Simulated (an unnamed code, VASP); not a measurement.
# NbAs in VASP and in the unnamed code

File INCAR:

```
SYSTEM = NbAs
PREC = Accurate
ENCUT = 500
EDIFF = 1E-6
ISMEAR = -1
SIGMA = 0.05
LREAL = .FALSE.
LASPH = .TRUE.
NELM = 120
ALGO = Normal
ISIF = 2
LWAVE = .FALSE.
LCHARG = .FALSE.
GGA = CA
NBANDS = 16
GGA_COMPAT = .FALSE.
```

KPOINTS

```
Automatic mesh
0
G
  14 14 14
  0 0 0
```

Contents of POSCAR:

```
NbAs
1.0
    0.0000000000      2.2771732796      2.2771732796
    2.2771732796      0.0000000000      2.2771732796
    2.2771732796      2.2771732796      0.0000000000
Nb As
1 1
Direct
    0.0000000000      0.0000000000      0.0000000000
    0.5000000000      0.5000000000      0.5000000000
```

Input for the unnamed code:

```yaml
crystal:
  lattice:
    - [0.0, 2.2771732796, 2.2771732796]
    - [2.2771732796, 0.0, 2.2771732796]
    - [2.2771732796, 2.2771732796, 0.0]
  atoms:
    - { symbol: Nb, position: [0.0, 0.0, 0.0] }
    - { symbol: As, position: [0.5, 0.5, 0.5] }
kpoints:
  mp_grid: { grid: [14, 14, 14] }
scf:
  occupations: { method: fermi_dirac, width: 0.05 }
hamiltonian:
  xc: lda
  pseudopotentials: { kind: all_electron, lapw: { basis_error: 0.001 } }
output:
  forces: true
  stress: true
  eigenvalues: true
  populations: true
```

Change from the starting cell: volume scaled by 0.68, LAPW.

Alike in both runs: task single point; functional LDA; k mesh 14 × 14 × 14; occupations fermi-dirac, width 0.05 eV; no spin polarisation.

|  | VASP | unnamed code |
| --- | --- | --- |
| version | VASP 6.6.1 | unnamed code |
| potentials or method | VASP PAW LDA potentials, release 64 (Nb_sv, As), cutoff 500 eV | all-electron LAPW, scalar-relativistic |

```tsv
	VASP	unnamed code	unnamed code less VASP
pressure (GPa)	148.8	146.5	-2.30
```

LDA's correlation is that of Perdew and Zunger in VASP and of Perdew and Wang (1992) in the unnamed code. Both programs put the cell under a high pressure, so it lies far from rest at this level. The unnamed code ran all-electron here, and VASP with PAW potentials.

Noted on VASP's run: the cell as given lies far from equilibrium.

Cost of the runs:

|  | VASP | unnamed code |
| --- | --- | --- |
| wall time | not given | 40 s |
| run on | 1 core | 1 thread |
| processor | Intel Xeon 8259CL | Arm Neoverse V1 |
| launch command | `mpirun -np 1 vasp_std > vasp.out` | `dft run input.yaml --threads 1 --pin off --max-ram 2048MiB --backend cpu --events-out ev --progress --plain --runs-dir out` |

Each run was timed once on a shared host, so it is rough. A run may also have computed things that aren't shown. The unnamed code was a development build.
